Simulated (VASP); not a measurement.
A run of VASP 6.6.1 is set up as follows.

The input INCAR:

```
ALGO = Normal
DIPOL = 0.5 0.5 0.388
EDIFF = 1E-6
ENCUT = 400
GGA = PE
GGA_COMPAT = False
IDIPOL = 3
ISIF = 2
ISMEAR = 0
IVDW = 12
LASPH = True
LCHARG = False
LDIPOL = True
LREAL = False
LWAVE = False
NBANDS = 25
NELM = 120
NELMDL = -8
PREC = Accurate
SIGMA = 0.1
```

KPOINTS

```
k-points
0
Gamma
  12 12 1
```

Contents of POSCAR:

```
SiSeS
1.0
    3.3009977352      0.0000000000      0.0000000000
   -1.6504988676      2.8587478966      0.0000000000
    0.0000000000      0.0000000000     23.6224289082
Si S Se
2 2 2
Direct
    0.0000000000      0.0000000000      0.2598145224
    0.6666666667      1.3333333333      0.5223283595
    0.3333333333      0.6666666667      0.3200862402
    0.3333333333      0.6666666667      0.5826000773
    0.3333333333      0.6666666667      0.1904969221
    0.3333333333      0.6666666667      0.4530107592
```

Potentials or basis: VASP PAW PBE potentials, release 64 (Si, S, Se).

Launch:

```console
$ cat potpaw_PBE.64/Si/POTCAR potpaw_PBE.64/S/POTCAR potpaw_PBE.64/Se/POTCAR > POTCAR
$ mpirun -np 1 vasp_std > vasp.out
```

(1) What does it give for the band gap on the k mesh?

(2) Estimate the largest force.

(3) Predict the dispersion energy per atom.

Results:

(1) zero (bands 16 and 17 overlap by 0.92 eV).

(2) 0.361 eV/Å.

(3) -0.310 eV.

Time and hardware: the PBE+D3(BJ) single point behind this (6 atoms in its input) needed 2.7 min on one MPI rank of Intel Xeon 8481C. The host was shared with other jobs, which can slow a run.
